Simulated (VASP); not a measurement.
# AlN (P6_3mc) in VASP: notebook

The runs below take AlN through relaxation of cell and atoms, relaxation of the atoms, with r2SCAN.

Program: VASP 6.6.1. These are calculated values, not measurements. Logs are shortened: lines on timing, memory, paths and dates and some standing lists are left out, and cuts for length are marked.

### Step 1. The cell of the first run

Symmetry: P6_3mc, No. 186, hexagonal system. Conventional cell: a = 3.071 Å, b = 3.071 Å, c = 4.916 Å, α = 90.00°, β = 90.00°, γ = 120.00°. Al (site symmetry 3m) has 4 N at 1.87 to 1.88 Å within 2.5 Å. Within 2.5 Å of N (site symmetry 3m) lie 4 Al at 1.87 to 1.88 Å.

### Step 2. Relaxation of cell and atoms, r2SCAN, target pressure 8 GPa, at which the enthalpy is minimised

POSCAR

```
AlN
1.0
    3.0705893553      0.0000000000      0.0000000000
   -1.5352946777      2.6592083862      0.0000000000
    0.0000000000      0.0000000000      4.9158046323
Al N
2 2
Direct
    0.6666666667      0.3333333333      0.4990510259
    0.3333333333      0.6666666667      0.9990510259
    0.6666666667      0.3333333333      0.8809489741
    0.3333333333      0.6666666667      0.3809489741
```

INCAR.step1

```
PREC = Accurate
ENCUT = 600
ISMEAR = 0
SIGMA = 0.02
LREAL = F
LASPH = T
NELM = 80
GGA = PE
ALGO = Normal
EDIFF = 1E-4
LWAVE = T
LCHARG = F
```

INCAR.step2

```
PREC = Accurate
ENCUT = 600
EDIFF = 1E-6
ISMEAR = 0
SIGMA = 0.02
LREAL = F
LASPH = T
NELM = 80
ALGO = Normal
ISIF = 3
LWAVE = F
LCHARG = F
METAGGA = R2SCAN
LMIXTAU = T
IBRION = 2
NSW = 70
EDIFFG = -0.008
PSTRESS = 80.0
ISTART = 1
```

KPOINTS

```
regular mesh
0
Gamma
  12 12 6
```

Potentials or basis: VASP PAW PBE potentials, release 64 (Al, N).

Started as:

```
$ cat potpaw_PBE.64/Al/POTCAR potpaw_PBE.64/N/POTCAR > POTCAR
$ cp INCAR.step1 INCAR
$ mpirun -np 1 vasp_std > vasp.out
$ cp INCAR.step2 INCAR
$ mpirun -np 1 vasp_std > vasp.out
```

OUTCAR:

```text
PREC = Accurate
   ENCUT = 600
   EDIFF = 1E-6
   ISMEAR = 0
   LREAL = F
   LASPH = T
   NELM = 80
   ISIF = 3
   METAGGA = R2SCAN
   IBRION = 2
   NSW = 70
   EDIFFG = -0.008
   PSTRESS = 80.0
   ISTART = 1

 ion  position               nearest neighbor table
   1  0.667  0.333  0.499-   4 1.87   4 1.87   4 1.87   3 1.88   2 3.03   2 3.03   2 3.03   2 3.03
                             2 3.03   2 3.03
   2  0.333  0.667  0.999-   3 1.87   3 1.87   3 1.87   4 1.88   1 3.03   1 3.03   1 3.03   1 3.03
                             1 3.03   1 3.03
   3  0.667  0.333  0.881-   2 1.87   2 1.87   2 1.87   1 1.88
   4  0.333  0.667  0.381-   1 1.87   1 1.87   1 1.87   2 1.88

  LATTYP: Found a hexagonal cell.
 ALAT       =     3.0705893553
 C/A-ratio  =     1.6009319591

  Lattice vectors:

 A1 = (   3.0705893553,   0.0000000000,   0.0000000000)
 A2 = (  -1.5352946777,   2.6592083862,   0.0000000000)
 A3 = (   0.0000000000,   0.0000000000,   4.9158046323)

Analysis of symmetry for initial positions (statically):
=====================================================================
 Subroutine PRICEL returns:
 Original cell was already a primitive cell.

 Routine SETGRP: Setting up the symmetry group for a
 hexagonal supercell.

 Subroutine GETGRP returns: Found 12 space group operations
 (whereof  6 operations were pure point group operations)
 out of a pool of 24 trial point group operations.

The static configuration has the point symmetry C_3v.
 The point group associated with its full space group is C_6v.

Analysis of symmetry for dynamics (positions and initial velocities):
=====================================================================
 Subroutine PRICEL returns:
 Original cell was already a primitive cell.

 Routine SETGRP: Setting up the symmetry group for a
 hexagonal supercell.

 Subroutine GETGRP returns: Found 12 space group operations
 (whereof  6 operations were pure point group operations)
 out of a pool of 24 trial point group operations.

The dynamic configuration has the point symmetry C_3v.
 The point group associated with its full space group is C_6v.

 Subroutine INISYM returns: Found 12 space group operations
 (whereof  6 operations are pure point group operations),
 and found     1 'primitive' translations

----------------------------------------------------------------------------------------

                                     Primitive cell

  volume of cell :      40.1392

  direct lattice vectors                    reciprocal lattice vectors
     3.070589355  0.000000000  0.000000000     0.325670379  0.188025881  0.000000000
    -1.535294678  2.659208386  0.000000000     0.000000000  0.376051762  0.000000000
     0.000000000  0.000000000  4.915804632     0.000000000  0.000000000  0.203425497

  length of vectors
     3.070589355  3.070589355  4.915804632     0.376051762  0.376051762  0.203425497

  position of ions in fractional coordinates (direct lattice)
     0.666666667  0.333333333  0.499051026
     0.333333333  0.666666667  0.999051026
     0.666666667  0.333333333  0.880948974
     0.333333333  0.666666667  0.380948974

  ion indices of the primitive-cell ions
   primitive index   ion index
                 1           1
                 2           2
                 3           3
                 4           4

----------------------------------------------------------------------------------------

 KPOINTS: regular mesh

Automatic generation of k-mesh.
 Grid dimensions read from file:
 generate k-points for:   12   12    6

 Generating k-lattice:

  Cartesian coordinates                     Fractional coordinates (reciprocal lattice)
     0.027139198  0.015668823  0.000000000     0.083333333  0.000000000  0.000000000
     0.000000000  0.031337647  0.000000000     0.000000000  0.083333333  0.000000000
     0.000000000  0.000000000  0.033904249     0.000000000  0.000000000  0.166666667

  Length of vectors
     0.031337647  0.031337647  0.033904249

  Shift w.r.t. Gamma in fractional coordinates (k-lattice)
     0.000000000  0.000000000  0.000000000

 Subroutine IBZKPT returns following result:
 ===========================================

 Found     76 irreducible k-points:

 Following reciprocal coordinates:
            Coordinates               Weight
  0.000000  0.000000  0.000000      1.000000
  0.083333 -0.000000  0.000000      6.000000
  0.166667 -0.000000  0.000000      6.000000
  0.250000 -0.000000  0.000000      6.000000
  0.333333 -0.000000  0.000000      6.000000
  0.416667 -0.000000  0.000000      6.000000
[... 16 lines left out ...]
  0.250000 -0.000000  0.166667     12.000000
  0.333333 -0.000000  0.166667     12.000000
 [... further k-points ...]
   k-points           NKPTS =     76   k-points in BZ     NKDIM =     76   number of bands    NBANDS=     12
   number of dos      NEDOS =    301   number of ions     NIONS =      4
   total plane-waves  NPLWV =  31360
   dimension x,y,z NGX =    28 NGY =   28 NGZ =   40
   dimension x,y,z NGXF=    56 NGYF=   56 NGZF=   80
   ions per type =               2   2
   NGX,Y,Z   is equivalent  to a cutoff of  15.16, 15.16, 13.53 a.u.
   NGXF,Y,Z  is equivalent  to a cutoff of  30.32, 30.32, 27.05 a.u.
 SYSTEM =  unknown system
   PREC   = accura    normal or accurate (medium, high low for compatibility)
   ISTART =      1    job   : 0-new  1-cont  2-samecut
   ICHARG =      0    charge: 1-file 2-atom 10-const
   ISPIN  =      1    spin polarized calculation?
   LNONCOLLINEAR =      F non collinear calculations
   LSORBIT =      F    spin-orbit coupling
   LASPH  =      T    aspherical Exc in radial PAW
   ENCUT  =  600.0 eV  44.10 Ry    6.64 a.u.   6.13  6.13  9.82*2*pi/ulx,y,z
   NELM   =     80;   NELMIN=  2; NELMDL=  0     # of ELM steps
   EDIFF  = 0.1E-05   stopping-criterion for ELM
   LREAL  =      F    real-space projection
   EDIFFG = -.8E-02   stopping-criterion for IOM
   NSW    =     70    number of steps for IOM
   IBRION =      2    ionic relax: 0-MD 1-quasi-New 2-CG
   NFREE  =      1    steps in history (QN), initial steepest desc. (CG)
   ISIF   =      3    stress and relaxation
   ISYM   =      2    0-nonsym 1-usesym 2-fastsym
   POTIM  = 0.5000    time-step for ionic-motion
   TEBEG  =    0.0;   TEEND  =   0.0 temperature during run
   PSTRESS=   80.0 pullay stress
   NELECT =      16.0000    total number of electrons
   NUPDOWN=      -1.0000    fix difference up-down
   EMIN   =  10.00;   EMAX   =-10.00  energy-range for DOS
   EFERMI =   0.00;   METHOD = LEGACY
   ISMEAR =     0;   SIGMA  =   0.02  broadening in eV -4-tet -1-fermi 0-gaus
   EFERMI_NEDOS =   21; number of points for ismear=-14 and -15
   IALGO  =     38    algorithm
   IMIX   =      4    mixing-type and parameters
     AMIX     =   0.40;   BMIX     =  1.00
     AMIX_MAG =   1.60;   BMIX_MAG =  1.00
  volume/ion in A,a.u.               =      10.03        67.72
  Fermi-wavevector in a.u.,A,eV,Ry     =   1.204829  2.276796 19.750378  1.451612
  Thomas-Fermi vector in A             =   2.340542
   LORBIT       =      0    0 simple, 1 ext, 2 COOP (PROOUT), +10 PAW based schemes
   METAGGA = R2SCAN    functional components
   LHFCALC =     F    Hartree Fock is set to
   AEXX    =    0.0000 exact exchange contribution
   IVDW    =     0    specifies the selected vdW correction
   LEPSILON=     F    determine dielectric tensor
   LRPA    =     F    only Hartree local field effects (RPA)
 conjugate gradient relaxation of ions
 non-spin polarized calculation
 Gauss-broadening in eV      SIGMA  =   0.02
  energy-cutoff  :      600.00
  volume of cell :       40.14
 maximum number of plane-waves:      1362
 NGX is ok and might be reduce to    28

--------------------------------------- Ionic step        1  -------------------------------------------

 number of electron      16.0000000 magnetization

 Free energy of the ion-electron system (eV)
  ---------------------------------------------------
  ext. energy  EPLUGINS =         0.00000000
  ---------------------------------------------------
  free energy    TOTEN  =       -38.42118623 eV

  energy without entropy =      -38.42118623  energy(sigma->0) =      -38.42118623

------------------------ aborting loop because EDIFF is reached ----------------------------------------

  FORCE on cell =-STRESS in cart. coord.  units (eV):
  Direction    XX          YY          ZZ          XY          YZ          ZX
  --------------------------------------------------------------------------------------
  -------------------------------------------------------------------------------------
  Total        1.9962374      1.9962374      1.9110981     -0.0000000      0.0000000      0.0000000
  in kB       79.6808666     79.6808666     76.2824841     -0.0000000      0.0000000      0.0000000
  external PRESSURE =      -1.4519276 kB  Pullay stress =      80.0000000 kB
[... 145 lines left out ...]
  enthalpy is  TOTEN    =       -36.4169934348 eV   P V=        2.0019392091

--------------------------------------- Ionic step        5  -------------------------------------------

 number of electron      16.0000000 magnetization

 Free energy of the ion-electron system (eV)
  ---------------------------------------------------
  ext. energy  EPLUGINS =         0.00000000
  ---------------------------------------------------
  free energy    TOTEN  =       -38.41985338 eV

  energy without entropy =      -38.41985338  energy(sigma->0) =      -38.41985338

 E-fermi :   6.4207     XC(G=0): -11.5851

 val. band max:        6.2962316329   @ k =   0.0000   0.0000   0.0000
 cond. band min:      11.5422957704   @ k =   0.0000   0.0000   0.0000
 fundamental gap:      5.2460641375
 Fermi energy:         6.4207404844

 k-point     1 :       0.0000    0.0000    0.0000
  band No.  band energies     occupation
      1      -9.9336      2.00000
      2      -7.6848      2.00000
      3       0.0452      2.00000
      4       5.3560      2.00000
      5       5.3560      2.00000
      6       6.0323      2.00000
      7       6.0323      2.00000
      8       6.2962      2.00000
      9      11.5423      0.00000
     10      14.1315      0.00000
     11      18.2323      0.00000
     12      18.5686      0.00000
[... 331 lines left out ...]
 k-point    24 :       0.3333   -0.0000    0.1667
  band No.  band energies     occupation
      1      -8.5486      2.00000
      2      -7.2646      2.00000
      3       1.1809      2.00000
      4       2.2043      2.00000
      5       2.8231      2.00000
      6       4.4055      2.00000
      7       5.4655      2.00000
      8       5.5859      2.00000
      9      13.0188      0.00000
     10      13.8308      0.00000
     11      15.9553      0.00000
     12      17.7126      0.00000

 [... further k-points ...]

------------------------ aborting loop because EDIFF is reached ----------------------------------------

  FORCE on cell =-STRESS in cart. coord.  units (eV):
  Direction    XX          YY          ZZ          XY          YZ          ZX
  --------------------------------------------------------------------------------------
  -------------------------------------------------------------------------------------
  Total        2.0012476      2.0012476      2.0018741     -0.0000000      0.0000000      0.0000000
  in kB       79.9370358     79.9370358     79.9620569     -0.0000000      0.0000000      0.0000000
  external PRESSURE =      -0.0546238 kB  Pullay stress =      80.0000000 kB
[... 19 lines left out ...]
  FREE ENERGIE OF THE ION-ELECTRON SYSTEM (eV)
  ---------------------------------------------------
  free  energy   TOTEN  =       -38.4198533785 eV

  energy  without entropy=      -38.4198533785  energy(sigma->0) =      -38.41985338

  enthalpy is  TOTEN    =       -36.4170294103 eV   P V=        2.0028239682

 reached required accuracy - stopping structural energy minimisation
```

Run time: 7.9 min. Hardware: 1 thread of AMD EPYC 9R14 (Zen 4), shared host; peak memory 0.17 GiB.

Results:

```yaml
Free_energy: -38.4199 eV
Relaxed_volume: 10.03 Å³/atom
Relaxed_cell: a = 3.072 Å, b = 3.072 Å, c = 4.909 Å, α = 90.00°, β = 90.00°, γ = 120.00°
Space_group_after_relaxing_to_0.1_Å: P6_3mc (No. 186)
Energy_change_on_relaxing_the_run_minimises_the_enthalpy: +0.3 meV/atom
Ionic_steps: 5
Pressure_after_relaxing: 8.0 GPa
Band_gap_on_the_k_mesh: 5.25 eV
```

The path:
| step | energy change (eV) | largest force (eV/Å) | pressure (GPa) | volume (Å³) |
| --- | --- | --- | --- | --- |
| 1 | 0.0000 | 0.0106 | 7.85 | 40.14 |
| 2 | 0.0026 | 0.0110 | 8.16 | 40.09 |
| 3 | 0.0019 | 0.0109 | 8.07 | 40.10 |
| 4 | 0.0023 | 0.0109 | 8.12 | 40.09 |
| 5 | 0.0013 | 0.0004 | 7.99 | 40.11 |

Final structure:
```xyz
4
Lattice="3.0715 0.0000 0.0000 -1.5358 2.6600 0.0000 0.0000 0.0000 4.9093" Properties=species:S:1:pos:R:3 pbc="T T T"
Al    1.5358    0.8867    2.4488
Al    0.0000    1.7734    4.9035
N     1.5358    0.8867    4.3260
N     0.0000    1.7734    1.8714
```

Levels at points of the mesh, in eV from the valence-band top:
```csv
k point,band 5,band 6,band 7,band 8,band 9,band 10,band 11,band 12
"(0.00, 0.00, 0.00)",-0.94,-0.26,-0.26,0.00,5.25,7.84,11.94,12.27
"(0.50, 0.00, 0.00)",-3.49,-2.22,-1.84,-0.74,6.54,6.67,9.37,11.52
"(0.00, 0.00, 0.50)",-0.61,-0.61,-0.61,-0.61,7.57,7.57,11.63,11.63
"(0.50, 0.00, 0.50)",-1.56,-1.56,-1.44,-1.44,6.13,6.13,10.37,10.37
```

Caveat: the cell is relaxed towards a set pressure, so the run minimises the enthalpy, not the energy; the PAW data sets were made with another functional, which shifts forces and pressure a little.

### Step 3. Relaxation of cell and atoms, r2SCAN, target pressure 3 GPa, at which the enthalpy is minimised

This run uses another cell than the first one, of 10.11 Å³/atom.

POSCAR

```
AlN
1.0
    3.0775550275      0.0000000000      0.0000000000
   -1.5387775138      2.6652408354      0.0000000000
    0.0000000000      0.0000000000      4.9318729742
Al N
2 2
Direct
    0.6666666667      0.3333333333      0.4992049919
    0.3333333333      0.6666666667      0.9992049919
    0.6666666667      0.3333333333      0.8807950081
    0.3333333333      0.6666666667      0.3807950081
```

INCAR.step1

```
ALGO = Normal
EDIFF = 1E-4
ENCUT = 600
GGA = PE
ISMEAR = 0
LASPH = T
LCHARG = F
LREAL = F
LWAVE = T
NELM = 100
PREC = Accurate
SIGMA = 0.02
```

INCAR.step2

```
ALGO = Normal
EDIFF = 1E-7
EDIFFG = -0.008
ENCUT = 600
IBRION = 2
ISIF = 3
ISMEAR = 0
ISTART = 1
LASPH = T
LCHARG = F
LMIXTAU = T
LREAL = F
LWAVE = F
METAGGA = R2SCAN
NELM = 100
NSW = 70
PREC = Accurate
PSTRESS = 30.0
SIGMA = 0.02
```

KPOINTS

```
k-points
0
Gamma
  12 12 6
```

Potentials or basis: VASP PAW PBE potentials, release 64 (Al, N).

Started as:

```
$ cat potpaw_PBE.64/Al/POTCAR potpaw_PBE.64/N/POTCAR > POTCAR
$ cp INCAR.step1 INCAR
$ mpirun -np 1 vasp_std > vasp.out
$ cp INCAR.step2 INCAR
$ mpirun -np 1 vasp_std > vasp.out
```

Run time: 6.3 min. Hardware: 1 thread of AMD EPYC 9R14 (Zen 4), shared host; peak memory 0.17 GiB.

Results (log left out):

```
Free energy                                                : -38.4503 eV
Relaxed volume                                             : 10.25 Å³/atom
Relaxed cell                                               : a = 3.092 Å, b = 3.092 Å, c = 4.952 Å, α = 90.00°, β = 90.00°, γ = 120.00°
Space group after relaxing (to 0.1 Å)                      : P6_3mc (No. 186)
Energy change on relaxing (the run minimises the enthalpy) : -3.8 meV/atom
Ionic steps                                                : 3
Pressure after relaxing                                    : 2.9 GPa
Largest force after relaxing                               : 0.007 eV/Å
Band gap on the k mesh                                     : 5.06 eV
```

Forces on the atoms (eV/Å):
```
Al   0.000  0.000 -0.007
Al   0.000  0.000 -0.007
N    0.000  0.000  0.007
N    0.000  0.000  0.007
```

Step by step:
| step | energy change (eV) | largest force (eV/Å) | pressure (GPa) | volume (Å³) |
| --- | --- | --- | --- | --- |
| 1 | 0.0000 | 0.0153 | 6.00 | 40.45 |
| 2 | -0.0204 | 0.0012 | -0.12 | 41.57 |
| 3 | -0.0154 | 0.0073 | 2.92 | 41.00 |

Final structure:
```cif
data_structure
_symmetry_space_group_name_H-M 'P 1'
_symmetry_Int_Tables_number 1
_cell_length_a 3.0920
_cell_length_b 3.0920
_cell_length_c 4.9519
_cell_angle_alpha 90.000
_cell_angle_beta 90.000
_cell_angle_gamma 120.000
_cell_volume 41.00
loop_
_atom_site_label
_atom_site_type_symbol
_atom_site_fract_x
_atom_site_fract_y
_atom_site_fract_z
_atom_site_occupancy
Al1 Al 0.66667 0.33333 0.49913 1
Al2 Al 0.33333 0.66667 0.99913 1
N1 N 0.66667 0.33333 0.88087 1
N2 N 0.33333 0.66667 0.38087 1
```

Levels at points of the mesh, in eV from the valence-band top:
| k point | band 5 | band 6 | band 7 | band 8 | band 9 | band 10 | band 11 | band 12 |
| --- | --- | --- | --- | --- | --- | --- | --- | --- |
| (0.00, 0.00, 0.00) | -0.90 | -0.23 | -0.23 | 0.00 | 5.06 | 7.67 | 11.74 | 12.15 |
| (0.50, 0.00, 0.00) | -3.43 | -2.16 | -1.79 | -0.72 | 6.49 | 6.61 | 9.18 | 11.37 |
| (0.00, 0.00, 0.50) | -0.58 | -0.58 | -0.58 | -0.58 | 7.39 | 7.39 | 11.44 | 11.44 |
| (0.50, 0.00, 0.50) | -1.52 | -1.52 | -1.41 | -1.41 | 6.05 | 6.05 | 10.24 | 10.24 |

Caveat: the cell is relaxed towards a set pressure, so the run minimises the enthalpy, not the energy; the PAW data sets were made with another functional, which shifts forces and pressure a little. A k mesh can miss the band edges.

[end of part 1 of 2]
